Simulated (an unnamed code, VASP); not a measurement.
# One calculation of Hf, two programs

File INCAR:

```
  PREC = Accurate
  ENCUT = 600
  EDIFF = 1E-6
  ISMEAR = 0
  SIGMA = 0.1
  LREAL = False
  LASPH = True
  NELM = 80
  ALGO = Fast
  ISIF = 3
  LWAVE = False
  LCHARG = False
  GGA = PE
  IBRION = 2
  NSW = 100
  EDIFFG = -0.01
  KPAR = 4
```

Contents of KPOINTS:

```
Automatic mesh
0
Gamma
  20 20 20
```

Contents of POSCAR:

```
Hf
1.0
    0.0000000000      2.6881323365      5.4021829350
    1.5902006581      0.0000000000      5.4021829350
    1.5902006581      2.6881323365      0.0000000000
Hf
2
Direct
    0.1353347135      0.1353347135      0.8646652865
    0.8646652865      0.8646652865      0.1353347135
```

Input for the unnamed code:

```yaml
crystal:
  lattice:
    - [0.0, 2.6881323365, 5.402182935]
    - [1.5902006581, 0.0, 5.402182935]
    - [1.5902006581, 2.6881323365, 0.0]
  atoms:
    - { symbol: Hf, position: [0.1353347135, 0.1353347135, 0.8646652865] }
    - { symbol: Hf, position: [0.8646652865, 0.8646652865, 0.1353347135] }
basis:
  ecutwfc: 420
kpoints:
  mp_grid: { grid: [20, 20, 20] }
hamiltonian:
  xc: pbe
scf:
  occupations: { method: gaussian, width: 0.1 }
output:
  forces: true
  stress: true
  eigenvalues: true
relax:
  adjacent_minimum: "off"
  f_tol: 0.01
  max_steps: 80
  cell: { stress_tol: 0.05 }
```

Alike in both runs: task relaxation of cell and atoms; functional PBE; k mesh 20 × 20 × 20; occupations gaussian, width 0.1 eV; no spin polarisation.

|  | VASP | unnamed code |
| --- | --- | --- |
| version | VASP 6.6.1 | unnamed code |
| potentials or method | VASP PAW PBE potentials, release 64 (Hf_pv) | scalar-relativistic, plane waves, PAW |
| plane-wave cutoff (eV) | 600 | 420 |
| valence electrons in the cell | 20 | 52 |

The unnamed code gave:

```
gap on the k mesh at the Fermi level, each at its own relaxed structure (eV)  : none
relaxed volume (Å³/atom)                                                      : 23.03
relaxed length of the cell vector where the two differ most in proportion (Å) : 5.623
```

Question: What did VASP give for the same quantities?

Answer: gap on the k mesh at the Fermi level, each at its own relaxed structure (eV): none; relaxed volume (Å³/atom): 22.93; relaxed length of the cell vector where the two differ most in proportion (Å): 5.612.

A gap of «none» marks a metal or a gap that the smearing closes. VASP's potentials hold 20 valence electrons a cell and the unnamed code's 52, so a difference there can come from the potentials and not from the codes.

Neither program's run includes spin-orbit coupling.
